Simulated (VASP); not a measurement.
A run of VASP 6.6.1 is set up as follows.

INCAR

```
SYSTEM = Pd
PREC = Accurate
ENCUT = 400
EDIFF = 1E-8
ISMEAR = -1
SIGMA = 0.08
LREAL = .FALSE.
LASPH = .TRUE.
NELM = 120
ALGO = Normal
ISIF = 2
LWAVE = .FALSE.
LCHARG = .FALSE.
GGA = PE
LEFG = .TRUE.
NBANDS = 11
GGA_COMPAT = .FALSE.
```

File KPOINTS:

```
regular mesh
0
G
  19 19 19
  0 0 0
```

The input POSCAR:

```
Pd
1.0
    0.0000000000      1.9324327464      1.9324327464
    1.9324327464      0.0000000000      1.9324327464
    1.9324327464      1.9324327464      0.0000000000
Pd
1
Direct
    0.0000000000      0.0000000000      0.0000000000
```

Potentials or basis: VASP PAW PBE potentials, release 64 (Pd).

Run with:

```bash
$ cat potpaw_PBE.64/Pd/POTCAR > POTCAR
$ mpirun -np 1 vasp_std > vasp.out
```

Task: What does it give for the band gap on the k mesh?

Result: Zero (bands 5 and 6 overlap by 1.63 eV).

Task: Estimate the pressure.

Result: 11.4 GPa.

Caveat: the cell stands under pressure.

The VASP run behind this took 26 s (wall time) on one MPI rank of Intel Xeon (Emerald Rapids). The host was shared, so the time is rough.
